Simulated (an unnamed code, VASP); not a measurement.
# One calculation of Ge, two programs

```xyz
8
Lattice="5.3590 0.0000 0.0000 0.0000 5.3590 0.0000 0.0000 0.0000 5.3590" Properties=species:S:1:pos:R:3 pbc="T T T"
Ge    0.0000    0.0000    0.0000
Ge    2.6795    2.6795    2.6795
Ge    1.3398    0.0000    2.6795
Ge    4.0193    0.0000    2.6795
Ge    2.6795    1.3398    0.0000
Ge    2.6795    4.0193    0.0000
Ge    0.0000    2.6795    1.3398
Ge    0.0000    2.6795    4.0193
```

Alike in both runs: task relaxation of cell and atoms; functional LDA; k mesh 5 × 5 × 5; occupations fermi-dirac, width 0.1 eV; no spin polarisation.

|  | VASP | unnamed code |
| --- | --- | --- |
| version | VASP 6.6.1 | unnamed code |
| potentials or method | VASP PAW LDA potentials, release 64 (Ge_d), cutoff 600 eV | plane waves (420 eV) with PAW, scalar-relativistic |
| valence electrons in the cell | 112 | 112 |

```tsv
	VASP	unnamed code	unnamed code less VASP
relaxed volume (Å³/atom)	18.54	18.49	-0.042
relaxed cell length with the largest relative difference (Å)	5.293	5.289	-0.0040
```

LDA's correlation is that of Perdew and Zunger in VASP and of Perdew and Wang (1992) in the unnamed code.
